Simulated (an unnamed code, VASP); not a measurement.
# Two plane-wave programs on ZnTeOs

```
Zn Te Os
1.0
     3.97738    0.00000    0.00000
     0.00000    3.97738    0.00000
     0.00000    0.00000    6.99969
Zn Te Os
2 2 2
Direct
  0.50000 0.00000 0.20550
  0.00000 0.50000 0.79450
  0.50000 0.00000 0.64850
  0.00000 0.50000 0.35150
  0.00000 0.00000 0.00000
  0.50000 0.50000 0.00000
```

Alike in both runs: task relaxation of cell and atoms; functional PBE; k mesh 4 × 4 × 4; occupations gaussian, width 0.1 eV; no spin polarisation.

|  | VASP | unnamed code |
| --- | --- | --- |
| version | VASP 6.6.1 | unnamed code |
| potentials or method | VASP PAW PBE potentials, release 64 (Zn, Te, Os) | scalar-relativistic, plane waves, PAW |
| plane-wave cutoff (eV) | 600 | 420 |
| valence electrons in the cell | 52 | 88 |

```tsv
	VASP	unnamed code	unnamed code less VASP
gap on the k mesh at the Fermi level, each at its own relaxed structure (eV)	none	none	-
relaxed volume (Å³/atom)	19.05	18.99	-0.057
relaxed length of the cell vector where the two differ most in proportion (Å)	5.947	5.938	-0.0089
```

A gap of «none» marks a metal or a gap that the smearing closes. VASP's potentials hold 52 valence electrons a cell and the unnamed code's 88, so a difference there can come from the potentials and not from the codes.

The k mesh is coarse, so the values compare programs but aren't converged. Spin-orbit coupling is off throughout.

Cost of the runs:

|  | VASP | unnamed code |
| --- | --- | --- |
| wall time | not given | 86 s |
| run on | 1 core | 1 thread |
| processor | virtual AMD Turin | Arm Neoverse V1 |
| launch command | `mpirun -np 1 vasp_std > vasp.out` | `dft run input.yaml --threads 1 --pin off --max-ram 2560MiB --backend cpu --events-out ev --progress --plain --runs-dir out` |

Each time is that of a single run on a shared host, so it is rough. The unnamed code's time covers its whole relaxation, of 9 steps. The unnamed code was a development build.
